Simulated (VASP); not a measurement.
# Si4O7 (a cell with a defect) in VASP: a series of runs, part 2 of 3

VASP 6.6.1.

## 3. Single point, PBEsol

INCAR reads:

```
SYSTEM = Si4O7
PREC = Accurate ; ENCUT = 520
EDIFF = 1E-6 ; ISMEAR = 0
SIGMA = 0.05 ; LREAL = .FALSE.
LASPH = .TRUE. ; NELM = 120
ALGO = Normal ; ISIF = 2
LWAVE = .FALSE. ; LCHARG = .FALSE.
GGA = PS ; NBANDS = 40
GGA_COMPAT = .FALSE.
```

KPOINTS reads:

```
Automatic mesh
0
G
  4 4 4
  0 0 0
```

POSCAR reads:

```
Si4O7
1.0
    5.0280710683      0.0000000000      0.0000000000
    0.0000000000      5.0280710683      0.0000000000
    0.0000000000      0.0000000000      7.0088699743
Si O
4 7
Direct
    0.2980688188      0.2980688188      0.0000000000
    0.2019311812      0.7980688188      0.2500000000
    0.7019311812      0.7019311812      0.5000000000
    0.7980688188      0.2019311812      0.7500000000
    0.3980464015      0.7395636083      0.4283767439
    0.7604363917      0.8980464015      0.6783767439
    0.6019535985      0.2604363917      0.9283767439
    0.7395636083      0.3980464015      0.5716232561
    0.8980464015      0.7604363917      0.3216232561
    0.2421727062      0.1644535985      0.1650325579
    0.1019535985      0.2395636083      0.8216232561
```

Potentials or basis: VASP PAW PBE potentials, release 64 (Si, O).

Command:

```sh
> cat potpaw_PBE.64/Si/POTCAR potpaw_PBE.64/O/POTCAR > POTCAR
> mpirun -np 1 vasp_std > vasp.out
```

OUTCAR:

```text
SYSTEM = Si4O7
   PREC = Accurate
   ENCUT = 520
   EDIFF = 1E-6
   ISMEAR = 0
   LREAL = .FALSE.
   LASPH = .TRUE.
   NELM = 120
   ISIF = 2
   GGA = PS

 ion  position               nearest neighbor table
   1  0.298  0.298  0.000-  10 1.37  11 1.62   7 1.62   4 3.10   2 3.10   2 3.10   4 3.10
   2  0.202  0.798  0.250-   5 1.62   9 1.62  10 1.95   3 3.10   1 3.10   1 3.10   3 3.10
   3  0.702  0.702  0.500-   6 1.62   9 1.62   8 1.62   5 1.62   2 3.10   4 3.10   4 3.10   2 3.10

   4  0.798  0.202  0.750-   7 1.62   8 1.62   6 1.62  11 1.62   1 3.10   3 3.10   3 3.10   1 3.10

   5  0.398  0.740  0.428-   2 1.62   3 1.62
   6  0.760  0.898  0.678-   3 1.62   4 1.62
   7  0.602  0.260  0.928-   4 1.62   1 1.62
   8  0.740  0.398  0.572-   4 1.62   3 1.62
   9  0.898  0.760  0.322-   3 1.62   2 1.62
  10  0.242  0.164  0.165-   1 1.37   2 1.95
  11  0.102  0.240  0.822-   1 1.62   4 1.62

  LATTYP: Found a simple tetragonal cell.
 ALAT       =     5.0280710683
 C/A-ratio  =     1.3939480725

  Lattice vectors:

 A1 = (   5.0280710683,   0.0000000000,   0.0000000000)
 A2 = (   0.0000000000,   5.0280710683,   0.0000000000)
 A3 = (   0.0000000000,   0.0000000000,   7.0088699743)

Analysis of symmetry for initial positions (statically):
=====================================================================
 Subroutine PRICEL returns:
 Original cell was already a primitive cell.

 Routine SETGRP: Setting up the symmetry group for a
 simple tetragonal supercell.

 Subroutine GETGRP returns: Found  1 space group operations
 (whereof  1 operations were pure point group operations)
 out of a pool of 16 trial point group operations.

The static configuration has the point symmetry C_1 .

Analysis of symmetry for dynamics (positions and initial velocities):
=====================================================================
 Subroutine PRICEL returns:
[... 150 lines left out ...]
  Thomas-Fermi vector in A             =   2.264927
   LORBIT       =      0    0 simple, 1 ext, 2 COOP (PROOUT), +10 PAW based schemes
   GGA     = PS    functional components
   LHFCALC =     F    Hartree Fock is set to
   AEXX    =    0.0000 exact exchange contribution
   IVDW    =     0    specifies the selected vdW correction
   LEPSILON=     F    determine dielectric tensor
   LRPA    =     F    only Hartree local field effects (RPA)
 non-spin polarized calculation
 Gauss-broadening in eV      SIGMA  =   0.05
  energy-cutoff  :      520.00
  volume of cell :      177.19
 maximum number of plane-waves:      4815
 NGX is ok and might be reduce to    40

 number of electron      58.0000004 magnetization

 Free energy of the ion-electron system (eV)
  ---------------------------------------------------
  ext. energy  EPLUGINS =         0.00000000
  ---------------------------------------------------
  free energy    TOTEN  =       -84.77373469 eV

  energy without entropy =      -84.77373469  energy(sigma->0) =      -84.77373469

 E-fermi :   2.3387     XC(G=0):  -8.2128

 val. band max:        2.0659823817   @ k =   0.5000   0.5000   0.5000
 cond. band min:       4.0639229172   @ k =   0.0000   0.5000   0.0000
 fundamental gap:      1.9979405355
 Fermi energy:         2.3386774044

 k-point     1 :       0.0000    0.0000    0.0000
  band No.  band energies     occupation
      1     -19.7148      2.00000
      2     -19.0570      2.00000
      3     -18.6306      2.00000
      4     -17.8409      2.00000
      5     -17.8378      2.00000
      6     -17.7678      2.00000
[... 1021 lines left out ...]
     39       9.7555      0.00000
     40      10.0609      0.00000

 [... further k-points ...]
[... 5 lines left out ...]
  --------------------------------------------------------------------------------------
  -------------------------------------------------------------------------------------
  Total        2.9854924     -2.4341642     15.4684523      2.5037904    -10.3565525     -3.2426289
  in kB       26.9945274    -22.0094723    139.8642199     22.6390261    -93.6429261    -29.3195307
  external PRESSURE =      48.2830917 kB  Pullay stress =       0.0000000 kB

 VOLUME and BASIS-vectors are now :
 -----------------------------------------------------------------------------
  energy-cutoff  :      520.00
  volume of cell :      177.19
      direct lattice vectors                 reciprocal lattice vectors
     5.028071068  0.000000000  0.000000000     0.198883426  0.000000000  0.000000000
     0.000000000  5.028071068  0.000000000     0.000000000  0.198883426  0.000000000
     0.000000000  0.000000000  7.008869974     0.000000000  0.000000000  0.142676352

 POSITION                                       TOTAL-FORCE (eV/Angst)
 -----------------------------------------------------------------------------------
      1.49871      1.49871      0.00000         2.838038      9.050155    -11.654101
      1.01532      4.01275      1.75222         0.774375     -0.024495     -2.988369
      3.52936      3.52936      3.50443        -0.002542     -0.090963      0.231680
      4.01275      1.01532      5.25665         0.010379      0.101320     -0.020583
      2.00141      3.71858      3.00244        -0.026309      0.463735      0.423986
      3.82353      4.51544      4.75465         0.026652      0.001606      0.033867
      3.02667      1.30949      6.50687         0.270716      0.261844     -0.284172
      3.71858      2.00141      4.00643        -0.034767      0.075207     -0.102886
      4.51544      3.82353      2.25422        -0.122097      0.475165      0.093234
      1.21766      0.82688      1.15669        -3.709324    -10.561071     14.753621
      0.51263      1.20454      5.75865        -0.025122      0.247497     -0.486279
 -----------------------------------------------------------------------------------
    total drift:                               -0.000090      0.000207      0.000388

  FREE ENERGIE OF THE ION-ELECTRON SYSTEM (eV)
  ---------------------------------------------------
  free  energy   TOTEN  =       -84.7737346856 eV

  energy  without entropy=      -84.7737346856  energy(sigma->0) =      -84.77373469
```

OSZICAR:

```text
N       E                     dE             d eps       ncg     rms          rms(c)
DAV:   1     0.371295343554E+03    0.37130E+03   -0.29182E+04  2880   0.130E+03
DAV:   2    -0.637922393524E+02   -0.43509E+03   -0.42452E+03  3544   0.302E+02
DAV:   3    -0.959158645220E+02   -0.32124E+02   -0.31969E+02  3488   0.892E+01
DAV:   4    -0.963661942630E+02   -0.45033E+00   -0.44973E+00  3784   0.114E+01
DAV:   5    -0.963722760479E+02   -0.60818E-02   -0.60807E-02  3656   0.129E+00    0.280E+01
DAV:   6    -0.849360397476E+02    0.11436E+02   -0.44415E+01  3336   0.324E+01    0.137E+01
DAV:   7    -0.848207808553E+02    0.11526E+00   -0.14219E+00  3456   0.556E+00    0.516E+00
DAV:   8    -0.847643204241E+02    0.56460E-01   -0.11593E-01  3736   0.213E+00    0.195E+00
DAV:   9    -0.847692976443E+02   -0.49772E-02   -0.31420E-02  3456   0.114E+00    0.328E-01
DAV:  10    -0.847721247674E+02   -0.28271E-02   -0.36704E-03  3712   0.310E-01    0.206E-01
DAV:  11    -0.847734268810E+02   -0.13021E-02   -0.11464E-03  3440   0.214E-01    0.601E-02
DAV:  12    -0.847736362027E+02   -0.20932E-03   -0.16481E-04  3736   0.735E-02    0.231E-02
DAV:  13    -0.847737171836E+02   -0.80981E-04   -0.79879E-05  3448   0.535E-02    0.135E-02
DAV:  14    -0.847737321192E+02   -0.14936E-04   -0.14700E-05  3736   0.213E-02    0.737E-03
DAV:  15    -0.847737343456E+02   -0.22264E-05   -0.34962E-06  3232   0.968E-03    0.353E-03
DAV:  16    -0.847737346856E+02   -0.33996E-06   -0.38075E-07  2872   0.433E-03
   1 F= -.84773735E+02 E0= -.84773735E+02  d E =-.532418E-16
```

Run time: 7.6 min. Hardware: 1 thread of Oxide Virtual Turin-like, shared host; peak memory 0.35 GiB.

What came out:

- Free energy: -84.7737 eV
- Pressure: 4.8 GPa
- Largest force: 18.519 eV/Å
- Band gap on the k mesh: 2.00 eV

Forces in eV/Å, atoms in the order of the input:
```
Si    2.838   9.050 -11.654
Si    0.774  -0.024  -2.988
Si   -0.003  -0.091   0.232
Si    0.010   0.101  -0.021
O    -0.026   0.464   0.424
O     0.027   0.002   0.034
O     0.271   0.262  -0.284
O    -0.035   0.075  -0.103
O    -0.122   0.475   0.093
O    -3.709 -10.561  14.754
O    -0.025   0.247  -0.486
```

Caveat: the cell differs from its parent crystal (atoms taken out, atom 10 moved 0.875 of the way to it and +0.000 Å across, host rigid); the PAW data sets were made with another functional, which shifts forces and pressure a little.

## 4. Single point, PBEsol

INCAR reads:

```
  ALGO = Normal
  EDIFF = 1E-6
  ENCUT = 520
  GGA = PS
  GGA_COMPAT = False
  ISIF = 2
  ISMEAR = 0
  LASPH = True
  LCHARG = True
  LELF = True
  LREAL = False
  LVHAR = True
  LWAVE = False
  NBANDS = 40
  NELM = 120
  PREC = Accurate
  SIGMA = 0.05
```

KPOINTS reads:

```
k-points
0
Gamma
  4 4 4
```

POSCAR, as its differences from that of step 3:

```diff
@@ -17,3 +17,3 @@
     0.8980464015      0.7604363917      0.3216232561
-    0.2421727062      0.1644535985      0.1650325579
+    0.2459215852      0.5652122882      0.1458589815
     0.1019535985      0.2395636083      0.8216232561
```

Potentials or basis: VASP PAW PBE potentials, release 64 (Si, O).

Command:

```sh
> cat potpaw_PBE.64/Si/POTCAR potpaw_PBE.64/O/POTCAR > POTCAR
> mpirun -np 1 vasp_std > vasp.out
```

OUTCAR:

```text
EDIFF = 1E-6
   ENCUT = 520
   GGA = PS
   ISIF = 2
   ISMEAR = 0
   LASPH = True
   LREAL = False
   NELM = 120
   PREC = Accurate

 ion  position               nearest neighbor table
   1  0.298  0.298  0.000-  11 1.62   7 1.62  10 1.71   4 3.10   2 3.10   2 3.10   4 3.10
   2  0.202  0.798  0.250-  10 1.40   5 1.62   9 1.62   3 3.10   1 3.10   1 3.10   3 3.10
   3  0.702  0.702  0.500-   6 1.62   9 1.62   8 1.62   5 1.62   2 3.10   4 3.10   4 3.10   2 3.10

   4  0.798  0.202  0.750-   7 1.62   8 1.62   6 1.62  11 1.62   1 3.10   3 3.10   3 3.10   1 3.10

   5  0.398  0.740  0.428-   2 1.62   3 1.62
   6  0.760  0.898  0.678-   3 1.62   4 1.62
   7  0.602  0.260  0.928-   4 1.62   1 1.62
   8  0.740  0.398  0.572-   4 1.62   3 1.62
   9  0.898  0.760  0.322-   3 1.62   2 1.62
  10  0.246  0.565  0.146-   2 1.40   1 1.71
  11  0.102  0.240  0.822-   1 1.62   4 1.62

  LATTYP: Found a simple tetragonal cell.
 ALAT       =     5.0280710683
 C/A-ratio  =     1.3939480725

  Lattice vectors:

 A1 = (   5.0280710683,   0.0000000000,   0.0000000000)
[... 200 lines left out ...]
 fundamental gap:      2.8171973741
 Fermi energy:         2.1596604301

 k-point     1 :       0.0000    0.0000    0.0000
  band No.  band energies     occupation
      1     -19.8149      2.00000
      2     -19.2510      2.00000
      3     -18.7587      2.00000
      4     -18.0758      2.00000
      5     -17.7037      2.00000
      6     -17.6420      2.00000
[... 1021 lines left out ...]
     39      10.0184      0.00000
     40      10.1618      0.00000

 [... further k-points ...]
[... 5 lines left out ...]
  --------------------------------------------------------------------------------------
  -------------------------------------------------------------------------------------
  Total        3.4760425      6.9929976      5.6478501     -3.0068911     10.8734854     -0.2638884
  in kB       31.4300337     63.2299942     51.0673031    -27.1880126     98.3169823     -2.3860530
  external PRESSURE =      48.5757770 kB  Pullay stress =       0.0000000 kB

 VOLUME and BASIS-vectors are now :
 -----------------------------------------------------------------------------
  energy-cutoff  :      520.00
  volume of cell :      177.19
      direct lattice vectors                 reciprocal lattice vectors
     5.028071068  0.000000000  0.000000000     0.198883426  0.000000000  0.000000000
     0.000000000  5.028071068  0.000000000     0.000000000  0.198883426  0.000000000
     0.000000000  0.000000000  7.008869974     0.000000000  0.000000000  0.142676352

 POSITION                                       TOTAL-FORCE (eV/Angst)
 -----------------------------------------------------------------------------------
      1.49871      1.49871      0.00000        -0.754108     -1.871811      3.455669
      1.01532      4.01275      1.75222        -1.535950     11.924518      5.471145
      3.52936      3.52936      3.50443        -0.342643      0.319034     -0.662543
      4.01275      1.01532      5.25665        -0.188041     -0.162821     -0.682364
      2.00141      3.71858      3.00244         0.812292      0.811706      1.711217
      3.82353      4.51544      4.75465         0.158624      0.241339      0.483948
      3.02667      1.30949      6.50687        -0.163846      0.735261      0.202215
      3.71858      2.00141      4.00643         0.044338     -0.209475      0.254213
      4.51544      3.82353      2.25422        -1.076922      0.667517      0.745782
      1.23651      2.84193      1.02231         2.809467    -13.221466    -10.967711
      0.51263      1.20454      5.75865         0.236789      0.766199     -0.011571
 -----------------------------------------------------------------------------------
    total drift:                                0.000239      0.000067      0.000223

  FREE ENERGIE OF THE ION-ELECTRON SYSTEM (eV)
  ---------------------------------------------------
  free  energy   TOTEN  =       -85.2422742609 eV

  energy  without entropy=      -85.2422742609  energy(sigma->0) =      -85.24227426
```

OSZICAR:

```text
N       E                     dE             d eps       ncg     rms          rms(c)
DAV:   1     0.375203595026E+03    0.37520E+03   -0.29215E+04  2880   0.130E+03
DAV:   2    -0.637391392641E+02   -0.43894E+03   -0.42682E+03  3576   0.303E+02
DAV:   3    -0.965075941628E+02   -0.32768E+02   -0.32618E+02  3496   0.901E+01
DAV:   4    -0.969608338333E+02   -0.45324E+00   -0.45270E+00  3728   0.115E+01
DAV:   5    -0.969669910517E+02   -0.61572E-02   -0.61562E-02  3576   0.131E+00    0.282E+01
DAV:   6    -0.854057563272E+02    0.11561E+02   -0.44162E+01  3336   0.324E+01    0.139E+01
DAV:   7    -0.852926923372E+02    0.11306E+00   -0.15068E+00  3464   0.581E+00    0.514E+00
DAV:   8    -0.852340344406E+02    0.58658E-01   -0.10041E-01  3728   0.204E+00    0.206E+00
DAV:   9    -0.852368991576E+02   -0.28647E-02   -0.34628E-02  3456   0.116E+00    0.328E-01
DAV:  10    -0.852398593081E+02   -0.29602E-02   -0.34981E-03  3720   0.346E-01    0.200E-01
DAV:  11    -0.852417203521E+02   -0.18610E-02   -0.11494E-03  3400   0.185E-01    0.673E-02
DAV:  12    -0.852421488026E+02   -0.42845E-03   -0.25639E-04  3736   0.866E-02    0.183E-02
DAV:  13    -0.852422542529E+02   -0.10545E-03   -0.79604E-05  3384   0.480E-02    0.189E-02
DAV:  14    -0.852422718443E+02   -0.17591E-04   -0.18605E-05  3744   0.247E-02    0.756E-03
DAV:  15    -0.852422739438E+02   -0.20994E-05   -0.25181E-06  3304   0.891E-03    0.315E-03
DAV:  16    -0.852422742609E+02   -0.31711E-06   -0.38118E-07  2880   0.336E-03
   1 F= -.85242274E+02 E0= -.85242274E+02  d E =-.170632E-14
```

Wall time 6.3 min (1 thread of Oxide Virtual Turin-like, shared host); peak memory 0.34 GiB.

Results:

- Free energy: -85.2423 eV
- Pressure: 4.9 GPa
- Largest force: 17.407 eV/Å
- Band gap on the k mesh: 2.82 eV

Forces in eV/Å, atoms in the order of the input:
```
Si   -0.754  -1.872   3.456
Si   -1.536  11.925   5.471
Si   -0.343   0.319  -0.663
Si   -0.188  -0.163  -0.682
O     0.812   0.812   1.711
O     0.159   0.241   0.484
O    -0.164   0.735   0.202
O     0.044  -0.209   0.254
O    -1.077   0.668   0.746
O     2.809 -13.221 -10.968
O     0.237   0.766  -0.012
```

Levels at points of the mesh, in eV from the valence-band top:
```csv
k point,band 26,band 27,band 28,band 29,band 30,band 31,band 32,band 33
"(0.00, 0.00, 0.00)",-2.85,-2.64,-2.29,-1.18,3.67,3.99,5.58,5.89
"(0.50, 0.00, 0.00)",-3.21,-2.93,-2.56,-0.89,3.95,4.41,5.06,5.91
"(0.00, 0.50, 0.00)",-3.14,-2.65,-2.46,-0.06,2.82,4.68,5.14,5.43
"(0.50, 0.50, 0.00)",-3.16,-2.77,-2.59,-0.08,3.15,4.71,5.01,5.55
"(0.00, 0.00, 0.50)",-2.97,-2.65,-2.43,-0.92,3.06,4.57,5.46,5.95
"(0.50, 0.00, 0.50)",-3.21,-2.73,-2.50,-1.03,4.00,4.93,5.19,5.47
"(0.00, 0.50, 0.50)",-3.10,-2.64,-2.32,-0.15,2.97,4.70,4.92,5.48
"(0.50, 0.50, 0.50)",-3.13,-2.85,-2.63,0.00,3.09,4.80,5.07,5.41
```

Caveat: the cell differs from its parent crystal (atoms taken out, atom 10 moved 0.125 of the way to it and +0.450 Å across, host rigid); the PAW data sets were made with another functional, which shifts forces and pressure a little.

(Continued in part 3 of 3.)
